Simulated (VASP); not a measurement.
Crystal: MgCd2O3.

```
Mg Cd O
1.0
     2.77107   -4.16952    0.00000
     2.77107    4.16952    0.00000
     0.00000    0.00000    3.90667
Mg Cd O
1 2 3
Direct
  0.50000 0.50000 0.50000
  0.78102 0.21898 0.00000
  0.21898 0.78102 0.00000
  0.50000 0.50000 0.00000
  0.00000 0.00000 0.26536
  0.00000 0.00000 0.73464
```

The cell was generated, and may not be a known phase.

- Program: VASP 6.6.1
- Task: relaxation of cell and atoms
- Functional: PBE
- Potentials or basis: VASP PAW PBE potentials, release 64 (Mg, Cd, O)
- Cutoff: 600 eV
- k mesh: 3 × 3 × 3
- Occupations: gaussian, width 0.15 eV
- Spin: no spin polarisation

At the start: pressure 9.7 GPa; volume 15.05 Å³/atom.

Problem. How do energy, volume and symmetry change on relaxing?

Solution. Over 12 steps the energy falls by 198.5 meV/atom and the volume is 16.75 Å³/atom (+11.3 %); space group Cmmm (No. 65, to 0.1 Å) before and after.

Step by step:
| step | energy change (eV) | largest force (eV/Å) | pressure (GPa) | volume (Å³) |
| --- | --- | --- | --- | --- |
| 1 | 0.0000 | 3.0712 | 9.68 | 90.28 |
| 2 | -0.8691 | 1.6999 | -4.51 | 102.63 |
| 3 | -0.8691 | 1.7150 | -4.47 | 102.56 |
| 4 | -0.7088 | 5.6446 | 3.31 | 100.50 |
| 5 | -1.0609 | 0.7733 | -2.02 | 101.54 |
| 6 | -1.1488 | 0.5222 | -0.04 | 98.76 |
| 7 | -1.1585 | 0.3424 | 1.08 | 97.55 |
| 8 | -1.1758 | 0.1852 | 0.61 | 98.54 |
| 9 | -1.1842 | 0.3036 | 0.11 | 99.84 |
| 10 | -1.1842 | 0.5201 | 0.13 | 100.54 |
| 11 | -1.1883 | 0.0991 | 0.09 | 100.19 |
| 12 | -1.1908 | 0.0525 | -0.28 | 100.52 |

Final structure:
```
Mg Cd O
1.0
     2.86624   -4.47830    0.00000
     2.86624    4.47830    0.00000
     0.00000    0.00000    3.91541
Mg Cd O
1 2 3
Direct
  0.50000 0.50000 0.50000
  0.78819 0.21181 0.00000
  0.21181 0.78819 0.00000
  0.50000 0.50000 0.00000
  0.00000 0.00000 0.31495
  0.00000 0.00000 0.68505
```

Caveat: the k points lie up to 0.53 Å⁻¹ apart in the final cell; the relaxation stopped at a loose force limit of 0.08 eV/Å, so its end isn't a converged minimum.

Run time: the PBE cell relaxation behind this (6 atoms in its input) took 6.7 min of wall time on one MPI rank of Intel Xeon (Emerald Rapids). The command was `mpirun -np 1 vasp_std > vasp.out`. The host was shared with other jobs, which can slow a run.
